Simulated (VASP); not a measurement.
Mg3CdSe4, 8 atoms in the cell. Symmetry: Pm-3m, No. 221, cubic system. The conventional cell has a = 5.581 Å, b = 5.581 Å, c = 5.581 Å, α = 90.00°, β = 90.00°, γ = 90.00°. Mg (site symmetry 4/mmm) has 6 Se at 2.79 Å within 3.7 Å. Within 3.7 Å of Cd (site symmetry m-3m) lie 6 Se at 2.79 Å. Se (site symmetry 4/mmm) has 4 Mg at 2.79 Å and 2 Cd at 2.79 Å within 3.7 Å. Se (site symmetry m-3m) has 6 Mg at 2.79 Å within 3.7 Å. 

- Program: VASP 6.6.1
- Task: single point
- Functional: PBE
- Potentials or basis: VASP PAW PBE potentials, release 64 (Mg, Cd, Se)
- Cutoff: 520 eV
- k mesh: 8 × 8 × 8
- Occupations: gaussian, width 0.1 eV
- Spin: no spin polarisation
- Dipole correction: no
- Further INCAR settings: ALGO = Fast; EDIFF = 1e-06; NBANDS = 31

Potentials or basis: VASP PAW PBE potentials, release 64 (Mg, Cd, Se).

Run with:

```console
$ cat potpaw_PBE.64/Mg/POTCAR potpaw_PBE.64/Cd/POTCAR potpaw_PBE.64/Se/POTCAR > POTCAR
$ mpirun -np 1 vasp_std > vasp.out
```

Hardware: 1 thread of Oxide Virtual Turin-like Processor, with other jobs on the host.

Question: How long does it take, and how much memory?

Answer: Run time: 2.9 min on 1 thread of Oxide Virtual Turin-like Processor (shared host), peak memory 0.34 GiB. Counts: scf iterations 14, k points 35.
